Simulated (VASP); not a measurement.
# Co in VASP: a series of runs, part 2 of 2

VASP 6.6.1.

### 3 Single point, PBE

Input file INCAR:

```
PREC = Accurate
ENCUT = 520
EDIFF = 1E-6
ISMEAR = 0
SIGMA = 0.1
LREAL = F
LASPH = T
NELM = 80
ALGO = Normal
ISIF = 2
LWAVE = F
LCHARG = F
GGA = PE
NBANDS = 20
```

Input file KPOINTS:

```
Automatic mesh
0
Gamma
  6 6 6
```

Input file POSCAR:

```
Co
1.0
    3.9003844285      0.0000000000      0.0000000000
   -1.9501922142      3.3778319996      0.0000000000
    0.0000000000      0.0000000000      2.4028136001
Co
3
Direct
    0.3333334139      0.0000000000      0.1666666667
    0.0000000000      0.3333334139      0.8333333333
    0.6666665861      0.6666665861      0.5000000000
```

Potentials or basis: VASP PAW PBE potentials, release 64 (Co).

Run with:

```sh
> cat potpaw_PBE.64/Co/POTCAR > POTCAR
> mpirun -np 1 vasp_std > vasp.out
```

OUTCAR:

```text
PREC = Accurate
   ENCUT = 520
   EDIFF = 1E-6
   ISMEAR = 0
   LREAL = F
   LASPH = T
   NELM = 80
   ISIF = 2
   GGA = PE

 ion  position               nearest neighbor table
   1  0.333  0.000  0.167-   3 2.39   3 2.39   2 2.39   2 2.39   3 2.39   2 2.39   2 2.76   2 2.76
                             3 2.76   3 2.76   2 2.76   3 2.76
   2  0.000  0.333  0.833-   3 2.39   3 2.39   1 2.39   1 2.39   3 2.39   1 2.39   1 2.76   1 2.76
                             3 2.76   3 2.76   1 2.76   3 2.76
   3  0.667  0.667  0.500-   1 2.39   2 2.39   1 2.39   2 2.39   2 2.39   1 2.39   1 2.76   2 2.76
                             1 2.76   2 2.76   2 2.76   1 2.76

  LATTYP: Found a hexagonal cell.
 ALAT       =     3.9003844285
 C/A-ratio  =     0.6160453269

  Lattice vectors:

 A1 = (   3.9003844285,   0.0000000000,   0.0000000000)
 A2 = (  -1.9501922142,   3.3778319996,   0.0000000000)
 A3 = (   0.0000000000,   0.0000000000,   2.4028136001)

Analysis of symmetry for initial positions (statically):
=====================================================================
 Subroutine PRICEL returns following result:

  LATTYP: Found a trigonal (rhomboedric) cell.
 ALAT       =     2.3900844088
[... 185 lines left out ...]
  ext. energy  EPLUGINS =         0.00000000
  ---------------------------------------------------
  free energy    TOTEN  =       -19.77203922 eV

  energy without entropy =      -19.70272500  energy(sigma->0) =      -19.73738211

 E-fermi :  10.4946     XC(G=0): -13.5770

 val. band max:       10.4794100445   @ k =   0.1667   0.0000   0.5000
 cond. band min:      10.4952723762   @ k =   0.1667   0.1667   0.3333
 fundamental gap:      0.0158623317
 Fermi energy:        10.4946414620

 k-point     1 :       0.0000    0.0000    0.0000
  band No.  band energies     occupation
      1       1.5816      2.00000
      2       7.2203      2.00000
      3       7.2203      2.00000
      4       7.7852      2.00000
      5       7.7852      2.00000
      6       7.7852      2.00000
[... 541 lines left out ...]
     19      18.7980      0.00000
     20      21.7328      0.00000

 [... further k-points ...]
[... 5 lines left out ...]
  --------------------------------------------------------------------------------------
  -------------------------------------------------------------------------------------
  Total       -0.0788234     -0.0788234     -0.1692265     -0.0000000      0.0000000     -0.0000000
  in kB       -3.9893338     -3.9893338     -8.5647239     -0.0000000      0.0000000     -0.0000000
  external PRESSURE =      -5.5144638 kB  Pullay stress =       0.0000000 kB

 VOLUME and BASIS-vectors are now :
 -----------------------------------------------------------------------------
  energy-cutoff  :      520.00
  volume of cell :       31.66
      direct lattice vectors                 reciprocal lattice vectors
     3.900384428  0.000000000  0.000000000     0.256384984  0.148023940  0.000000000
    -1.950192214  3.377832000  0.000000000     0.000000000  0.296047879  0.000000000
     0.000000000  0.000000000  2.402813600     0.000000000  0.000000000  0.416178766

 POSITION                                       TOTAL-FORCE (eV/Angst)
 -----------------------------------------------------------------------------------
      1.30013      0.00000      0.40047        -0.000000      0.000000      0.000000
     -0.65006      1.12594      2.00234         0.000000     -0.000000      0.000000
      1.30013      2.25189      1.20141        -0.000000     -0.000000     -0.000000
 -----------------------------------------------------------------------------------
    total drift:                                0.000060     -0.000066      0.000007

  FREE ENERGIE OF THE ION-ELECTRON SYSTEM (eV)
  ---------------------------------------------------
  free  energy   TOTEN  =       -19.7720392168 eV

  energy  without entropy=      -19.7027249968  energy(sigma->0) =      -19.73738211
```

OSZICAR:

```text
N       E                     dE             d eps       ncg     rms          rms(c)
DAV:   1     0.159692403949E+03    0.15969E+03   -0.12109E+04  1368   0.182E+03
DAV:   2    -0.166298310001E+02   -0.17632E+03   -0.16910E+03  1360   0.321E+02
DAV:   3    -0.231771592061E+02   -0.65473E+01   -0.61531E+01  1412   0.872E+01
DAV:   4    -0.232637498393E+02   -0.86591E-01   -0.86526E-01  1756   0.914E+00
DAV:   5    -0.232663616300E+02   -0.26118E-02   -0.26117E-02  1796   0.137E+00    0.176E+01
DAV:   6    -0.203292330491E+02    0.29371E+01   -0.23498E+01  1416   0.792E+01    0.591E+00
DAV:   7    -0.198252036873E+02    0.50403E+00   -0.28935E+00  1480   0.273E+01    0.249E+00
DAV:   8    -0.197784001564E+02    0.46804E-01   -0.34108E-02  1840   0.238E+00    0.751E-01
DAV:   9    -0.197720961246E+02    0.63040E-02   -0.24288E-03  1868   0.457E-01    0.647E-02
DAV:  10    -0.197720389711E+02    0.57153E-04   -0.21725E-04  1516   0.144E-01    0.602E-02
DAV:  11    -0.197720392168E+02   -0.24568E-06   -0.53403E-06  1516   0.194E-02
   1 F= -.19772039E+02 E0= -.19737382E+02  d E =-.693142E-01
```

stdout:

```text
POSCAR found type information on POSCAR Co
 POSCAR found :  1 types and       3 ions
 scaLAPACK will be used
 LDA part: xc-table for (Slater+PW92), standard interpolation
 POSCAR, INCAR and KPOINTS ok, starting setup
 FFT: planning ... GRIDC
 FFT: planning ... GRID_SOFT
 FFT: planning ... GRID
 WAVECAR not read
 entering main loop
```

Wall time 28 s (1 thread of Intel Xeon 8259CL, shared host); peak memory 0.15 GiB.

Results:

* Free energy: -19.7720 eV
* Pressure: -0.6 GPa
* Band gap on the k mesh: zero (an odd number of electrons rules out a gap without spin polarisation)

Caveat: the k points lie up to 0.44 Å⁻¹ apart, too coarse for converged energies and pressures of a metal; the run has no spin polarisation. Spin polarisation is off, so any magnetic state and its effect on volume and gap are missing.

### 4 Single point, PBE

This run uses another cell than the first one: it holds 1 atom, not 3.

Input file INCAR:

```
SYSTEM = Co
ALGO     = Normal         ! electronic algorithm
EDIFF    = 1E-6           ! SCF threshold, eV
ENCUT    = 520            ! plane-wave cutoff, eV
GGA      = PE             ! functional
ISIF     = 2              ! what is computed and relaxed
ISMEAR   = 0              ! smearing method
LASPH    = .True.         ! aspherical terms in the spheres
LCHARG   = .False.        ! write CHGCAR
LREAL    = .False.        ! projectors in reciprocal space
LWAVE    = .False.        ! write WAVECAR
NBANDS   = 10             ! bands
NELM     = 80             ! most SCF steps
PREC     = Accurate       ! precision mode
SIGMA    = 0.1            ! smearing width, eV
```

Input file KPOINTS:

```
k-points
0
Gamma
  28 28 28
  0 0 0
```

Input file POSCAR:

```
Co
1.0
   -1.3811176729      1.3811176729      1.3811176729
    1.3811176729     -1.3811176729      1.3811176729
    1.3811176729      1.3811176729     -1.3811176729
Co
1
Direct
    0.0000000000      0.0000000000      0.0000000000
```

Run with:

```sh
> cat potpaw_PBE.64/Co/POTCAR > POTCAR
> mpirun -np 1 vasp_std > vasp.out
```

Run time: 63 s. Hardware: 1 thread of Intel Xeon 8259CL, shared host; peak memory 0.18 GiB.

The run converged. Its results:

* Free energy: -6.6084 eV
* Pressure: -0.7 GPa
* Band gap on the k mesh: zero (an odd number of electrons rules out a gap without spin polarisation)

Levels at points of the mesh, in eV from the Fermi level:
```
           k point  band 1  band 2  band 3  band 4  band 5  band 6  band 7  band 8  band 9
(0.00, 0.00, 0.00)   -8.90   -1.81   -1.81   -1.81   -0.26   -0.26   26.11   26.11   26.11
(0.50, 0.00, 0.00)   -4.62   -2.94   -0.30   -0.05    0.43    0.92    7.77   19.21   21.13
(0.50, 0.50, 0.50)   -4.28   -4.28    0.64    0.64    0.64   10.33   10.33   10.33   16.50
```

Caveat: the run has no spin polarisation.

### 5 Relaxation of cell and atoms, PBE

This run uses another cell than the first one: it holds 1 atom, not 3.

Input file INCAR:

```
PREC = Accurate
ENCUT = 600
EDIFF = 1E-7
ISMEAR = 0
SIGMA = 0.1
LREAL = F
LASPH = T
NELM = 100
ALGO = Fast
ISIF = 3
LWAVE = F
LCHARG = F
GGA = PE
IBRION = 2
NSW = 100
EDIFFG = -0.01
```

Input file KPOINTS:

```
Automatic mesh
0
Gamma
  28 28 28
```

Input file POSCAR:

```
Co
1.0
   -1.3817566201      1.3817566201      1.3817566201
    1.3817566201     -1.3817566201      1.3817566201
    1.3817566201      1.3817566201     -1.3817566201
Co
1
Direct
    0.0000000000      0.0000000000      0.0000000000
```

Run with:

```sh
> cat potpaw_PBE.64/Co/POTCAR > POTCAR
> mpirun -np 1 vasp_std > vasp.out
```

Run time: 2.7 min. Hardware: 1 thread of Intel Xeon 8259CL, shared host; peak memory 0.2 GiB.

The run converged. Its results:

* Free energy: -6.6082 eV
* Relaxed volume: 10.50 Å³/atom
* Relaxed cell: a = 2.389 Å, b = 2.389 Å, c = 2.389 Å, α = 109.47°, β = 109.47°, γ = 109.47°
* Space group after relaxing (to 0.1 Å): Im-3m (No. 229)
* Energy gained by relaxing: 0.2 meV/atom
* Ionic steps: 3
* Pressure after relaxing: 0.0 GPa
* Band gap on the k mesh: zero (an odd number of electrons rules out a gap without spin polarisation)

Step by step:
```csv
step,energy change (eV),largest force (eV/Å),pressure (GPa),volume (Å³)
1,0.0000,0.0000,-1.14,10.55
2,0.0000,0.0000,1.43,10.44
3,-0.0002,0.0000,-0.05,10.50
```

Final structure:
```
Co
1.0
    -1.37931    1.37931    1.37931
     1.37931   -1.37931    1.37931
     1.37931    1.37931   -1.37931
Co
1
Direct
  0.00000 0.00000 0.00000
```

Levels at points of the mesh, in eV from the Fermi level:
```tsv
k point	band 1	band 2	band 3	band 4	band 5	band 6	band 7	band 8
(0.00, 0.00, 0.00)	-8.93	-1.82	-1.82	-1.82	-0.26	-0.26	26.15	26.15
(0.50, 0.00, 0.00)	-4.64	-2.95	-0.30	-0.05	0.43	0.92	7.81	19.25
(0.50, 0.50, 0.50)	-4.30	-4.30	0.65	0.65	0.65	10.36	10.36	10.36
```

Caveat: the run has no spin polarisation. Spin polarisation is off, so any magnetic state and its effect on volume and gap are missing.

### 6 The runs side by side

| task | spin | cell | k mesh | cutoff (eV) | gap on the mesh (eV) | pressure (GPa) |
| --- | --- | --- | --- | --- | --- | --- |
| single point | collinear, ferromagnetic start | a = 3.903, b = 3.903, c = 2.401 Å, angles 90.0, 90.0, 120.0°, 3 atoms, atomic positions A | 6 × 6 × 6 | 520 | none | 10.4 |
| single point | off | a = 3.900, b = 3.900, c = 2.403 Å, angles 90.0, 90.0, 120.0°, 3 atoms, atomic positions B | 6 × 6 × 6 | 520 | none | -0.6 |
| single point | off | a = 2.392 Å, angles 109.5°, 1 atom, atomic positions C | 28 × 28 × 28 | 520 | none | -0.7 |
| relaxation of cell and atoms | off | relaxed from a = 2.393 Å, angles 109.5°, 1 atom, atomic positions C | 28 × 28 × 28 | 600 | none | 0.0 |

Alike in all rows: level PBE; potentials or basis VASP PAW PBE potentials, release 64 (Co); smearing gaussian 0.1 eV.

Caveats: some runs use coarse meshes.

Absolute energies hang on the potentials; compare differences alone.
